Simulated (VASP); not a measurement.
# WF2 (P-3m1) in VASP: single point with PBEsol+U

Aim: the single point of WF2 with PBEsol+U.

All numbers are computed with VASP 6.6.1; they aren't measurements. Logs are shortened: lines on timing, memory, paths and dates and some standing lists are left out, and cuts for length are marked.

**1. The cell of the first run**

The structure is trigonal, space group P-3m1 (No. 164). The conventional cell has a = 2.753 Å, b = 2.753 Å, c = 6.162 Å, α = 90.00°, β = 90.00°, γ = 120.00°. W (site symmetry -3m) has 6 F at 2.19 Å and 6 W at 2.75 Å within 2.9 Å. Within 2.9 Å of F (site symmetry 3m) lie 3 W at 2.19 Å and 6 F at 2.75 Å.

**2. Single point, PBEsol+U, collinear spin**

INCAR

```
ALGO = Normal
EDIFF = 1E-6
ENCUT = 600
GGA = PS
GGA_COMPAT = F
ISIF = 2
ISMEAR = 0
ISPIN = 2
LASPH = T
LCHARG = F
LDAU = T
LDAUJ = 0 0
LDAUL = 2 -1
LDAUPRINT = 1
LDAUTYPE = 2
LDAUU = 2 0
LMAXMIX = 4
LORBIT = 11
LREAL = F
LWAVE = F
MAGMOM = 2.5 0 0
NBANDS = 25
NELM = 200
PREC = Accurate
SIGMA = 0.05
```

KPOINTS

```
k-points
0
Gamma
  18 18 8
```

POSCAR

```
WF2
1.0
    2.7532265928      0.0000000000      0.0000000000
   -1.3766132964      2.3843641717      0.0000000000
    0.0000000000      0.0000000000      6.1617623769
W F
1 2
Direct
    0.0000000000      0.0000000000      0.0000000000
    0.3333333333      0.6666666667      0.2447159061
    0.6666666667      0.3333333333      0.7552840939
```

Potentials or basis: VASP PAW PBE potentials, release 64 (W_sv, F).

Launch:

```sh
> cat potpaw_PBE.64/W_sv/POTCAR potpaw_PBE.64/F/POTCAR > POTCAR
> mpirun -np 1 vasp_std > vasp.out
```

OUTCAR:

```text
EDIFF = 1E-6
   ENCUT = 600
   GGA = PS
   ISIF = 2
   ISMEAR = 0
   ISPIN = 2
   LASPH = T
   LORBIT = 11
   LREAL = F
   NELM = 200
   PREC = Accurate

 ion  position               nearest neighbor table
   1  0.000  0.000  0.000-   2 2.19   3 2.19   2 2.19   3 2.19   3 2.19   2 2.19
   2  0.333  0.667  0.245-   1 2.19   1 2.19   1 2.19
   3  0.667  0.333  0.755-   1 2.19   1 2.19   1 2.19

  LATTYP: Found a hexagonal cell.
 ALAT       =     2.7532265928
 C/A-ratio  =     2.2380149869

  Lattice vectors:

 A1 = (   2.7532265928,   0.0000000000,   0.0000000000)
 A2 = (  -1.3766132964,   2.3843641717,   0.0000000000)
 A3 = (   0.0000000000,   0.0000000000,   6.1617623769)

Analysis of symmetry for initial positions (statically):
=====================================================================
 Subroutine PRICEL returns:
 Original cell was already a primitive cell.

 Routine SETGRP: Setting up the symmetry group for a
 hexagonal supercell.

 Subroutine GETGRP returns: Found 12 space group operations
 (whereof 12 operations were pure point group operations)
 out of a pool of 24 trial point group operations.

The static configuration has the point symmetry D_3d.

Analysis of symmetry for dynamics (positions and initial velocities):
=====================================================================
 Subroutine PRICEL returns:
 Original cell was already a primitive cell.

 Routine SETGRP: Setting up the symmetry group for a
 hexagonal supercell.

 Subroutine GETGRP returns: Found 12 space group operations
 (whereof 12 operations were pure point group operations)
 out of a pool of 24 trial point group operations.

The dynamic configuration has the point symmetry D_3d.

Analysis of structural, dynamic, and magnetic symmetry:
=====================================================================
 Subroutine PRICEL returns:
 Original cell was already a primitive cell.

 Routine SETGRP: Setting up the symmetry group for a
 hexagonal supercell.

 Subroutine GETGRP returns: Found 12 space group operations
 (whereof 12 operations were pure point group operations)
 out of a pool of 24 trial point group operations.

The overall configuration has the point symmetry D_3d.

 Subroutine INISYM returns: Found 12 space group operations
 (whereof 12 operations are pure point group operations),
 and found     1 'primitive' translations

----------------------------------------------------------------------------------------

                                     Primitive cell

  volume of cell :      40.4501

  direct lattice vectors                    reciprocal lattice vectors
     2.753226593  0.000000000  0.000000000     0.363210207  0.209699511  0.000000000
    -1.376613296  2.384364172  0.000000000     0.000000000  0.419399021  0.000000000
     0.000000000  0.000000000  6.161762377     0.000000000  0.000000000  0.162291231

  length of vectors
     2.753226593  2.753226593  6.161762377     0.419399021  0.419399021  0.162291231

  position of ions in fractional coordinates (direct lattice)
     0.000000000  0.000000000  0.000000000
     0.333333333  0.666666667  0.244715906
     0.666666667  0.333333333  0.755284094

  ion indices of the primitive-cell ions
   primitive index   ion index
                 1           1
                 2           2
                 3           3

----------------------------------------------------------------------------------------

 KPOINTS: k-points

Automatic generation of k-mesh.
 Grid dimensions read from file:
 generate k-points for:   18   18    8

[... 63 lines left out ...]
   EDIFF  = 0.1E-05   stopping-criterion for ELM
   LREAL  =      F    real-space projection
   EDIFFG = 0.1E-04   stopping-criterion for IOM
   NSW    =      0    number of steps for IOM
   IBRION =     -1    ionic relax: 0-MD 1-quasi-New 2-CG
   NFREE  =      0    steps in history (QN), initial steepest desc. (CG)
   ISIF   =      2    stress and relaxation
   ISYM   =      2    0-nonsym 1-usesym 2-fastsym
   POTIM  = 0.5000    time-step for ionic-motion
   TEBEG  =    0.0;   TEEND  =   0.0 temperature during run
   PSTRESS=    0.0 pullay stress
   NELECT =      28.0000    total number of electrons
   NUPDOWN=      -1.0000    fix difference up-down
   EMIN   =  10.00;   EMAX   =-10.00  energy-range for DOS
   EFERMI =   0.00;   METHOD = LEGACY
   ISMEAR =     0;   SIGMA  =   0.05  broadening in eV -4-tet -1-fermi 0-gaus
   EFERMI_NEDOS =   21; number of points for ismear=-14 and -15
   IALGO  =     38    algorithm
   IMIX   =      4    mixing-type and parameters
     AMIX     =   0.40;   BMIX     =  1.00
     AMIX_MAG =   1.60;   BMIX_MAG =  1.00
  volume/ion in A,a.u.               =      13.48        90.99
  Fermi-wavevector in a.u.,A,eV,Ry     =   1.448175  2.736654 28.534281  2.097210
  Thomas-Fermi vector in A             =   2.566046
   LORBIT       =     11    0 simple, 1 ext, 2 COOP (PROOUT), +10 PAW based schemes
 LDA+U is selected, type is set to LDAUTYPE =  2
   angular momentum for each species LDAUL =     2   -1
   U (eV)           for each species LDAUU =   2.0  0.0
   J (eV)           for each species LDAUJ =   0.0  0.0
   GGA     = PS    functional components
   LHFCALC =     F    Hartree Fock is set to
   AEXX    =    0.0000 exact exchange contribution
   IVDW    =     0    specifies the selected vdW correction
   LEPSILON=     F    determine dielectric tensor
   LRPA    =     F    only Hartree local field effects (RPA)
 spin polarized calculation
 Gauss-broadening in eV      SIGMA  =   0.05
  energy-cutoff  :      600.00
  volume of cell :       40.45
 maximum number of plane-waves:      1393
 NGX is ok and might be reduce to    24

 number of electron      28.0000014 magnetization       0.0013172

atom =   1  type =  1  l = 2

 onsite density matrix

spin component  1

  0.4657  0.0000  0.0000  0.1356  0.0000
  0.0000  0.1921 -0.0000  0.0000  0.1356
  0.0000 -0.0000  0.4299  0.0000 -0.0000
  0.1356  0.0000  0.0000  0.1921  0.0000
  0.0000  0.1356 -0.0000  0.0000  0.4657

spin component  2

  0.4658  0.0000  0.0000  0.1356  0.0000
  0.0000  0.1922 -0.0000 -0.0000  0.1356
  0.0000 -0.0000  0.4300  0.0000 -0.0000
  0.1356 -0.0000  0.0000  0.1922  0.0000
  0.0000  0.1356 -0.0000  0.0000  0.4658

 occupancies and eigenvectors

  o =  0.1363  v = -0.0000  0.9247 -0.0000  0.0000 -0.3807  0.0000  0.0000  0.0000  0.0000  0.0000      0.0000  0.0000  0.0000  0.0000  0.0000  0.0000  0.0000  0.0000  0.0000  0.0000
  o =  0.1363  v =  0.3807  0.0000 -0.0000 -0.9247 -0.0000  0.0000  0.0000  0.0000  0.0000  0.0000      0.0000  0.0000  0.0000  0.0000  0.0000  0.0000  0.0000  0.0000  0.0000  0.0000
  o =  0.1364  v =  0.0000  0.0000  0.0000  0.0000  0.0000 -0.0000  0.9247 -0.0000  0.0000 -0.3807      0.0000  0.0000  0.0000  0.0000  0.0000  0.0000  0.0000  0.0000  0.0000  0.0000
  o =  0.1364  v =  0.0000  0.0000  0.0000  0.0000  0.0000  0.3807  0.0000 -0.0000 -0.9247 -0.0000      0.0000  0.0000  0.0000  0.0000  0.0000  0.0000  0.0000  0.0000  0.0000  0.0000
  o =  0.4299  v =  0.0000 -0.0000 -1.0000  0.0000 -0.0000  0.0000  0.0000  0.0000  0.0000  0.0000      0.0000  0.0000  0.0000  0.0000  0.0000  0.0000  0.0000  0.0000  0.0000  0.0000
  o =  0.4300  v =  0.0000  0.0000  0.0000  0.0000  0.0000  0.0000 -0.0000 -1.0000  0.0000 -0.0000      0.0000  0.0000  0.0000  0.0000  0.0000  0.0000  0.0000  0.0000  0.0000  0.0000
  o =  0.5215  v = -0.0000  0.3807 -0.0000 -0.0000  0.9247  0.0000  0.0000  0.0000  0.0000  0.0000      0.0000  0.0000  0.0000  0.0000  0.0000  0.0000  0.0000  0.0000  0.0000  0.0000
  o =  0.5215  v =  0.9247  0.0000 -0.0000  0.3807  0.0000  0.0000  0.0000  0.0000  0.0000  0.0000      0.0000  0.0000  0.0000  0.0000  0.0000  0.0000  0.0000  0.0000  0.0000  0.0000
  o =  0.5217  v =  0.0000  0.0000  0.0000  0.0000  0.0000 -0.0000  0.3807 -0.0000 -0.0000  0.9247      0.0000  0.0000  0.0000  0.0000  0.0000  0.0000  0.0000  0.0000  0.0000  0.0000
  o =  0.5217  v =  0.0000  0.0000  0.0000  0.0000  0.0000  0.9247  0.0000 -0.0000  0.3807  0.0000      0.0000  0.0000  0.0000  0.0000  0.0000  0.0000  0.0000  0.0000  0.0000  0.0000

 number of electron      28.0000014 magnetization      -0.0005000

 Free energy of the ion-electron system (eV)
  ---------------------------------------------------
  ext. energy  EPLUGINS =         0.00000000
  ---------------------------------------------------
  free energy    TOTEN  =       -19.43867338 eV

  energy without entropy =      -19.43783868  energy(sigma->0) =      -19.43825603

 E-fermi :   6.3819     XC(G=0): -10.4859

 val. band max:        6.3581499906   @ k =   0.0000   0.0000   0.5000
 cond. band min:       6.3846985074   @ k =   0.0556   0.0556   0.1250
 fundamental gap:      0.0265485168
 Fermi energy:         6.3819416057

 spin component 1

 k-point     1 :       0.0000    0.0000    0.0000
  band No.  band energies     occupation
      1     -69.8590      1.00000
      2     -34.7084      1.00000
      3     -33.2571      1.00000
      4     -33.2571      1.00000
      5     -21.1466      1.00000
      6     -20.5653      1.00000
[... 1337 lines left out ...]
     24      20.6667      0.00000
     25      22.3028      0.00000

 [... further k-points ...]
[... 5 lines left out ...]
  --------------------------------------------------------------------------------------
  -------------------------------------------------------------------------------------
  Total        0.7407941      0.7407941      0.8020328      0.0000000      0.0000000      0.0000000
  in kB       29.3419260     29.3419260     31.7675120      0.0000000      0.0000000      0.0000000
  external PRESSURE =      30.1504547 kB  Pullay stress =       0.0000000 kB

 VOLUME and BASIS-vectors are now :
 -----------------------------------------------------------------------------
  energy-cutoff  :      600.00
  volume of cell :       40.45
      direct lattice vectors                 reciprocal lattice vectors
     2.753226593  0.000000000  0.000000000     0.363210207  0.209699511  0.000000000
    -1.376613296  2.384364172  0.000000000     0.000000000  0.419399021  0.000000000
     0.000000000  0.000000000  6.161762377     0.000000000  0.000000000  0.162291231

 POSITION                                       TOTAL-FORCE (eV/Angst)
 -----------------------------------------------------------------------------------
      0.00000      0.00000      0.00000         0.000000      0.000000      0.000000
     -0.00000      1.58958      1.50788        -0.000000     -0.000000      0.295508
      1.37661      0.79479      4.65388         0.000000      0.000000     -0.295508
 -----------------------------------------------------------------------------------
    total drift:                               -0.000000      0.000000      0.000000

  FREE ENERGIE OF THE ION-ELECTRON SYSTEM (eV)
  ---------------------------------------------------
  free  energy   TOTEN  =       -19.4386733765 eV

  energy  without entropy=      -19.4378386817  energy(sigma->0) =      -19.43825603

 total charge

# of ion       s       p       d       tot
------------------------------------------
    1        2.283   6.251   3.439  11.973
    2        1.736   4.314   0.000   6.050
    3        1.736   4.314   0.000   6.050
--------------------------------------------------
tot          5.756  14.879   3.439  24.073

 magnetization (x)

# of ion       s       p       d       tot
------------------------------------------
    1       -0.000  -0.000  -0.000  -0.000
    2        0.000   0.000   0.000   0.000
    3        0.000   0.000   0.000   0.000
--------------------------------------------------
tot         -0.000   0.000  -0.000  -0.000
```

Wall time 13 min (1 thread of Intel Xeon 8259CL, shared host); peak memory 0.56 GiB.

What came out:

* Free energy: -19.4387 eV
* Pressure: 3.0 GPa
* Largest force: 0.296 eV/Å
* Band gap on the k mesh: zero (filled and empty bands overlap)
* Net moment: 0.00 μB per cell
* Valence electrons inside the program's atomic spheres: W 11.97; F 6.05

Forces on the atoms (eV/Å):
```
W    0.000  0.000  0.000
F    0.000  0.000  0.296
F    0.000  0.000 -0.296
```

Eigenvalues of the final occupation matrices:
| site | spin | trace | eigenvalues |
| --- | --- | --- | --- |
| site 1 d | 1 | 1.75 | 0.14 0.14 0.43 0.52 0.52 |
| site 1 d | 2 | 1.75 | 0.14 0.14 0.43 0.52 0.52 |

Caveat: the cell stands under pressure; the PAW data sets were made with another functional, which shifts forces and pressure a little; spin-orbit coupling is left out, which moves the levels of the heavy elements.

The gap in the log of VASP goes by the Fermi energy; the results here count the filled bands.